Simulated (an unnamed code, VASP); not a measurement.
PtSe2: VASP beside the unnamed code

INCAR

```
SYSTEM = PtSe2
ALGO = Normal
EDIFF = 1E-6
EDIFFG = -0.005
ENCUT = 600
GGA = PE
IBRION = 2
ISIF = 3
ISMEAR = -1
LASPH = .TRUE.
LCHARG = .FALSE.
LREAL = .FALSE.
LWAVE = .FALSE.
NELM = 60
NSW = 100
PREC = Accurate
SIGMA = 0.05
```

Contents of KPOINTS:

```
k-points
0
G
  12 12 7
  0 0 0
```

The input POSCAR:

```
PtSe2
1.0
    3.5633102501      0.0000000000      0.0000000000
   -1.7816551250      3.0859171981      0.0000000000
    0.0000000000      0.0000000000      5.7012964001
Pt Se
1 2
Direct
    0.0000000000      0.0000000000      0.0000000000
    0.3333333333      0.6666666667      0.2500000000
    0.6666666667      0.3333333333      0.7500000000
```

Input for the unnamed code:

```yaml
crystal:
  lattice:
    - [3.5633102501, 0.0, 0.0]
    - [-1.781655125, 3.0859171981, 0.0]
    - [0.0, 0.0, 5.7012964001]
  atoms:
    - { symbol: Pt, position: [0.0, 0.0, 0.0] }
    - { symbol: Se, position: [0.3333333333, 0.6666666667, 0.25] }
    - { symbol: Se, position: [0.6666666667, 0.3333333333, 0.75] }
kpoints:
  mp_grid: { grid: [12, 12, 7] }
scf:
  occupations: { method: fermi_dirac, width: 0.05 }
hamiltonian:
  xc: pbe
  pseudopotentials: { kind: paw }
output:
  forces: true
  stress: true
relax:
  f_tol: 0.005
  max_steps: 80
  cell: {}
```

Alike in both runs: task relaxation of cell and atoms; functional PBE; k mesh 12 × 12 × 7; occupations fermi-dirac, width 0.05 eV; no spin polarisation.

|  | VASP | unnamed code |
| --- | --- | --- |
| version | VASP 6.6.1 | unnamed code |
| potentials or method | VASP PAW PBE potentials, release 64 (Pt, Se) | PAW with the unnamed code's default frozen-core files, scalar-relativistic |
| plane-wave cutoff (eV) | 600 | 420 |
| valence electrons in the cell | 22 | 50 |

VASP gave:

| Property | Result |
| --- | --- |
| relaxed volume (Å³/atom) | 25.82 |
| relaxed cell length with the largest relative difference (Å) | 6.353 |

**Question.** Estimate the unnamed code's values.

**Answer.** Relaxed volume (Å³/atom): 26.41; relaxed cell length with the largest relative difference (Å): 6.501.

VASP's potentials hold 22 valence electrons a cell and the unnamed code's 50, so a difference there can come from the potentials and not from the codes.

Spin-orbit coupling is off throughout. Noted on VASP's run: the volume moved by over 15 %.
